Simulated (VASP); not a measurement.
# Ga (Fm-3m) in VASP: notebook, part 2 of 2

VASP 6.6.1. Earlier steps stand in the parts before.

### 3 Single point, PBE (volume scaled by 0.98)

File INCAR:

```
SYSTEM = Ga
ALGO = Normal ; EDIFF = 1E-6
ENCUT = 520 ; GGA = PE
ISIF = 2 ; ISMEAR = -1
LASPH = .True. ; LCHARG = .True.
LELF = .True. ; LREAL = .False.
LVHAR = .True. ; LWAVE = .False.
NBANDS = 12 ; NELM = 80
PREC = Accurate ; SIGMA = 0.05
```

File KPOINTS:

```
k-points
0
Gamma
  17 17 17
  0 0 0
```

File POSCAR:

```
Ga
1.0
    0.0000000000      2.1032046148      2.1032046148
    2.1032046148      0.0000000000      2.1032046148
    2.1032046148      2.1032046148      0.0000000000
Ga
1
Direct
    0.0000000000      0.0000000000      0.0000000000
```

Potentials or basis: VASP PAW PBE potentials, release 64 (Ga_d).

Run with:

```
cat potpaw_PBE.64/Ga_d/POTCAR > POTCAR
mpirun -np 1 vasp_std > vasp.out
```

OUTCAR:

```text
SYSTEM = Ga
   EDIFF = 1E-6
   ENCUT = 520
   GGA = PE
   ISIF = 2
   ISMEAR = -1
   LASPH = .True.
   LREAL = .False.
   NELM = 80
   PREC = Accurate

 ion  position               nearest neighbor table
   1  0.000  0.000  0.000-

  LATTYP: Found a face centered cubic cell.
 ALAT       =     4.2064092296

  Lattice vectors:

 A1 = (   0.0000000000,   2.1032046148,   2.1032046148)
 A2 = (   2.1032046148,   0.0000000000,   2.1032046148)
 A3 = (   2.1032046148,   2.1032046148,   0.0000000000)

Analysis of symmetry for initial positions (statically):
=====================================================================
 Subroutine PRICEL returns:
 Original cell was already a primitive cell.

 Routine SETGRP: Setting up the symmetry group for a
 face centered cubic supercell.

 Subroutine GETGRP returns: Found 48 space group operations
 (whereof 48 operations were pure point group operations)
 out of a pool of 48 trial point group operations.

The static configuration has the point symmetry O_h .

Analysis of symmetry for dynamics (positions and initial velocities):
=====================================================================
 Subroutine PRICEL returns:
 Original cell was already a primitive cell.

 Routine SETGRP: Setting up the symmetry group for a
 face centered cubic supercell.

 Subroutine GETGRP returns: Found 48 space group operations
 (whereof 48 operations were pure point group operations)
 out of a pool of 48 trial point group operations.

The dynamic configuration has the point symmetry O_h .

 Subroutine INISYM returns: Found 48 space group operations
 (whereof 48 operations are pure point group operations),
 and found     1 'primitive' translations

----------------------------------------------------------------------------------------

                                     Primitive cell

  volume of cell :      18.6069

  direct lattice vectors                    reciprocal lattice vectors
     0.000000000  2.103204615  2.103204615    -0.237732457  0.237732457  0.237732457
     2.103204615  0.000000000  2.103204615     0.237732457 -0.237732457  0.237732457
     2.103204615  2.103204615  0.000000000     0.237732457  0.237732457 -0.237732457

  length of vectors
     2.974380491  2.974380491  2.974380491     0.411764694  0.411764694  0.411764694

  position of ions in fractional coordinates (direct lattice)
     0.000000000  0.000000000  0.000000000

  ion indices of the primitive-cell ions
   primitive index   ion index
                 1           1

----------------------------------------------------------------------------------------

 KPOINTS: k-points

Automatic generation of k-mesh.
 Grid dimensions read from file:
 generate k-points for:   17   17   17

 Generating k-lattice:

  Cartesian coordinates                     Fractional coordinates (reciprocal lattice)
    -0.013984262  0.013984262  0.013984262     0.058823529  0.000000000  0.000000000
     0.013984262 -0.013984262  0.013984262     0.000000000  0.058823529  0.000000000
     0.013984262  0.013984262 -0.013984262     0.000000000  0.000000000  0.058823529

  Length of vectors
     0.024221453  0.024221453  0.024221453

  Shift w.r.t. Gamma in fractional coordinates (k-lattice)
     0.000000000  0.000000000  0.000000000

 Subroutine IBZKPT returns following result:
 ===========================================

 Found    165 irreducible k-points:

 Following reciprocal coordinates:
            Coordinates               Weight
  0.000000  0.000000  0.000000      1.000000
  0.058824  0.000000  0.000000      8.000000
  0.117647  0.000000  0.000000      8.000000
  0.176471  0.000000  0.000000      8.000000
  0.235294  0.000000  0.000000      8.000000
  0.294118  0.000000  0.000000      8.000000
[... 16 lines left out ...]
 -0.176471  0.058824  0.000000     24.000000
 -0.117647  0.058824  0.000000     24.000000
 [... further k-points ...]
   k-points           NKPTS =    165   k-points in BZ     NKDIM =    165   number of bands    NBANDS=     12
   number of dos      NEDOS =    301   number of ions     NIONS =      1
   total plane-waves  NPLWV =  13824
   dimension x,y,z NGX =    24 NGY =   24 NGZ =   24
   dimension x,y,z NGXF=    48 NGYF=   48 NGZF=   48
   ions per type =               1
   NGX,Y,Z   is equivalent  to a cutoff of  13.41, 13.41, 13.41 a.u.
   NGXF,Y,Z  is equivalent  to a cutoff of  26.83, 26.83, 26.83 a.u.
 SYSTEM =  Ga
   PREC   = accura    normal or accurate (medium, high low for compatibility)
   ISTART =      0    job   : 0-new  1-cont  2-samecut
   ICHARG =      2    charge: 1-file 2-atom 10-const
   ISPIN  =      1    spin polarized calculation?
   LNONCOLLINEAR =      F non collinear calculations
   LSORBIT =      F    spin-orbit coupling
   LASPH  =      T    aspherical Exc in radial PAW
   ENCUT  =  520.0 eV  38.22 Ry    6.18 a.u.   5.53  5.53  5.53*2*pi/ulx,y,z
   NELM   =     80;   NELMIN=  2; NELMDL= -5     # of ELM steps
   EDIFF  = 0.1E-05   stopping-criterion for ELM
   LREAL  =      F    real-space projection
   EDIFFG = 0.1E-04   stopping-criterion for IOM
   NSW    =      0    number of steps for IOM
   IBRION =     -1    ionic relax: 0-MD 1-quasi-New 2-CG
   NFREE  =      0    steps in history (QN), initial steepest desc. (CG)
   ISIF   =      2    stress and relaxation
   ISYM   =      2    0-nonsym 1-usesym 2-fastsym
   POTIM  = 0.5000    time-step for ionic-motion
   TEBEG  =    0.0;   TEEND  =   0.0 temperature during run
   PSTRESS=    0.0 pullay stress
   NELECT =      13.0000    total number of electrons
   NUPDOWN=      -1.0000    fix difference up-down
   EMIN   =  10.00;   EMAX   =-10.00  energy-range for DOS
   EFERMI =   0.00;   METHOD = LEGACY
   ISMEAR =    -1;   SIGMA  =   0.05  broadening in eV -4-tet -1-fermi 0-gaus
   EFERMI_NEDOS =   21; number of points for ismear=-14 and -15
   IALGO  =     38    algorithm
   IMIX   =      4    mixing-type and parameters
     AMIX     =   0.40;   BMIX     =  1.00
     AMIX_MAG =   1.60;   BMIX_MAG =  1.00
  volume/ion in A,a.u.               =      18.61       125.57
  Fermi-wavevector in a.u.,A,eV,Ry     =   1.452661  2.745132 28.711360  2.110225
  Thomas-Fermi vector in A             =   2.570018
   LORBIT       =      0    0 simple, 1 ext, 2 COOP (PROOUT), +10 PAW based schemes
   GGA     = PE    functional components
[... 5 lines left out ...]
 non-spin polarized calculation
  energy-cutoff  :      520.00
  volume of cell :       18.61
 maximum number of plane-waves:       531
 NGX is ok and might be reduce to    24
   NGX = 11   NGY = 11   NGZ = 11

 number of electron      13.0000006 magnetization

 Free energy of the ion-electron system (eV)
  ---------------------------------------------------
  ext. energy  EPLUGINS =         0.00000000
  ---------------------------------------------------
  free energy    TOTEN  =        -2.88681362 eV

  energy without entropy =       -2.88382682  energy(sigma->0) =       -2.88532022

 E-fermi :   5.6901     XC(G=0): -11.0889

 val. band max:        5.6472167991   @ k =   0.3529   0.0000   0.0000
 cond. band min:       5.6955645879   @ k =  -0.3529   0.4118   0.0588
 fundamental gap:      0.0483477888
 Fermi energy:         5.6900752135

 k-point     1 :       0.0000    0.0000    0.0000
  band No.  band energies     occupation
      1      -9.2236      2.00000
      2      -9.2236      2.00000
      3      -9.2236      2.00000
      4      -9.0990      2.00000
      5      -9.0990      2.00000
      6      -5.4627      2.00000
      7      18.0622      0.00000
      8      18.0622      0.00000
      9      18.0622      0.00000
     10      21.5986      0.00000
     11      21.8906      0.00000
     12      21.8906      0.00000

 k-point     2 :       0.0588    0.0000    0.0000
  band No.  band energies     occupation
      1      -9.2249      2.00000
      2      -9.2193      2.00000
      3      -9.2193      2.00000
      4      -9.0997      2.00000
      5      -9.0997      2.00000
      6      -5.3729      2.00000
      7      16.8942      0.00000
      8      17.8642      0.00000
      9      17.8642      0.00000
     10      20.7184      0.00000
     11      22.2159      0.00000
     12      22.2159      0.00000
[... 316 lines left out ...]
 k-point    24 :      -0.1176    0.0588    0.0000
  band No.  band energies     occupation
      1      -9.2336      2.00000
      2      -9.2015      2.00000
      3      -9.1987      2.00000
      4      -9.1102      2.00000
      5      -9.0906      2.00000
      6      -4.8914      2.00000
      7      13.8822      0.00000
      8      15.6333      0.00000
      9      18.0418      0.00000
     10      20.6150      0.00000
     11      22.5323      0.00000
     12      23.9295      0.00000

 [... further k-points ...]

------------------------ aborting loop because EDIFF is reached ----------------------------------------

  FORCE on cell =-STRESS in cart. coord.  units (eV):
  Direction    XX          YY          ZZ          XY          YZ          ZX
  --------------------------------------------------------------------------------------
  -------------------------------------------------------------------------------------
  Total        0.1219715      0.1219715      0.1219715      0.0000000     -0.0000000     -0.0000000
  in kB       10.5025405     10.5025405     10.5025405      0.0000000     -0.0000000     -0.0000000
  external PRESSURE =      10.5025405 kB  Pullay stress =       0.0000000 kB

 VOLUME and BASIS-vectors are now :
 -----------------------------------------------------------------------------
  energy-cutoff  :      520.00
  volume of cell :       18.61
      direct lattice vectors                 reciprocal lattice vectors
     0.000000000  2.103204615  2.103204615    -0.237732457  0.237732457  0.237732457
     2.103204615  0.000000000  2.103204615     0.237732457 -0.237732457  0.237732457
     2.103204615  2.103204615  0.000000000     0.237732457  0.237732457 -0.237732457

 POSITION                                       TOTAL-FORCE (eV/Angst)
 -----------------------------------------------------------------------------------
      0.00000      0.00000      0.00000         0.000000      0.000000      0.000000
 -----------------------------------------------------------------------------------
    total drift:                               -0.000000      0.000000      0.000000

  FREE ENERGIE OF THE ION-ELECTRON SYSTEM (eV)
  ---------------------------------------------------
  free  energy   TOTEN  =        -2.8868136152 eV

  energy  without entropy=       -2.8838268191  energy(sigma->0) =       -2.88532022
```

OSZICAR:

```text
N       E                     dE             d eps       ncg     rms          rms(c)
DAV:   1     0.450641288688E+02    0.45064E+02   -0.66139E+03  4268   0.189E+03
DAV:   2    -0.691840478361E+00   -0.45756E+02   -0.44124E+02  4196   0.269E+02
DAV:   3    -0.289640370553E+01   -0.22046E+01   -0.21997E+01  4568   0.463E+01
DAV:   4    -0.291419620319E+01   -0.17792E-01   -0.17790E-01  4624   0.450E+00
DAV:   5    -0.291438550576E+01   -0.18930E-03   -0.18930E-03  4748   0.444E-01    0.837E-01
DAV:   6    -0.289248415630E+01    0.21901E-01   -0.34029E-02  4936   0.374E+00    0.426E-01
DAV:   7    -0.288737100528E+01    0.51132E-02   -0.66338E-03  5704   0.137E+00    0.116E-01
DAV:   8    -0.288680924299E+01    0.56176E-03   -0.61948E-04  4776   0.454E-01    0.889E-03
DAV:   9    -0.288681322792E+01   -0.39849E-05   -0.62080E-06  5572   0.365E-02    0.315E-03
DAV:  10    -0.288681361522E+01   -0.38730E-06   -0.19135E-07  3132   0.694E-03
   1 F= -.28868136E+01 E0= -.28853202E+01  d E =-.298680E-02
```

It took 20 s on 1 thread of Intel Xeon Platinum 8488C (Sapphire Rapids), shared host; peak memory 0.16 GiB.

What came out:

```yaml
Free_energy: -2.8868 eV
Pressure: 1.1 GPa
```

Levels at points of the mesh, in eV from the Fermi level:
```tsv
k point	band 4	band 5	band 6	band 7	band 8	band 9
(0.00, 0.00, 0.00)	-14.79	-14.79	-11.15	12.37	12.37	12.37
```

Caveat: the cell differs from its parent crystal (volume scaled by 0.98).

### 4 Single point, PBE

This run uses another cell than the first one, of 18.99 Å³/atom, 1.063 times its volume.

File INCAR:

```
SYSTEM = Ga
ALGO = Normal
EDIFF = 1E-6
ENCUT = 520
GGA = PE
ISIF = 2
ISMEAR = -1
LASPH = .True.
LCHARG = .False.
LREAL = .False.
LWAVE = .False.
NBANDS = 12
NELM = 60
PREC = Accurate
SIGMA = 0.05
```

KPOINTS is that of step 3.

File POSCAR:

```
Ga
1.0
    0.0000000000      2.1174158879      2.1174158879
    2.1174158879      0.0000000000      2.1174158879
    2.1174158879      2.1174158879      0.0000000000
Ga
1
Direct
    0.0000000000      0.0000000000      0.0000000000
```

Run with:

```
cat potpaw_PBE.64/Ga_d/POTCAR > POTCAR
mpirun -np 1 vasp_std > vasp.out
```

Wall time 19 s (1 thread of Intel Xeon Platinum 8488C (Sapphire Rapids), shared host); peak memory 0.16 GiB.

The run converged. Its results:

| Item | Value |
| --- | --- |
| Free energy | -2.8882 eV |
| Pressure | 0.0 GPa |

Levels at points of the mesh, in eV from the Fermi level:
```tsv
k point	band 3	band 4	band 5	band 6	band 7	band 8	band 9	band 10
(0.00, 0.00, 0.00)	-14.89	-14.77	-14.77	-10.99	12.16	12.16	12.16	15.81
```

### 5 Single point, PBE (volume scaled by 1.02)

INCAR: that of step 4 with these lines changed.

```diff
@@ -12,3 +12,3 @@
 NBANDS = 12
-NELM = 60
+NELM = 100
 PREC = Accurate
```

KPOINTS is that of step 4.

File POSCAR:

```
Ga
1.0
    0.0000000000      2.1314389183      2.1314389183
    2.1314389183      0.0000000000      2.1314389183
    2.1314389183      2.1314389183      0.0000000000
Ga
1
Direct
    0.0000000000      0.0000000000      0.0000000000
```

Run with:

```
cat potpaw_PBE.64/Ga_d/POTCAR > POTCAR
mpirun -np 1 vasp_std > vasp.out
```

Wall time 19 s (1 thread of Intel Xeon Platinum 8488C (Sapphire Rapids), shared host); peak memory 0.16 GiB.

The run converged. Its results:

* Free energy: -2.8873 eV
* Pressure: -0.9 GPa

Levels at points of the mesh, in eV from the Fermi level:
| k point | band 2 | band 3 | band 4 | band 5 | band 6 | band 7 | band 8 | band 9 | band 10 | band 11 |
| --- | --- | --- | --- | --- | --- | --- | --- | --- | --- | --- |
| (0.00, 0.00, 0.00) | -14.86 | -14.86 | -14.75 | -14.75 | -10.83 | 11.95 | 11.95 | 11.95 | 15.70 | 15.86 |

Caveat: the cell differs from its parent crystal (volume scaled by 1.02).

### 6 Overview

```csv
cell,gap on the mesh (eV),pressure (GPa)
"a = 2.934 Å, angles 60.0°, 1 atom",none,3.4
"a = 2.974 Å, angles 60.0°, 1 atom",none,1.1
"a = 2.994 Å, angles 60.0°, 1 atom",none,0.0
"a = 3.014 Å, angles 60.0°, 1 atom",none,-0.9
```

Alike in all rows: task single point; level PBE; potentials or basis VASP PAW PBE potentials, release 64 (Ga_d); no spin polarisation; k mesh 17 × 17 × 17; cutoff (eV) 520; smearing fermi-dirac 0.05 eV.

Total energies depend on the potentials used, so only differences within one code and one set of settings carry meaning.
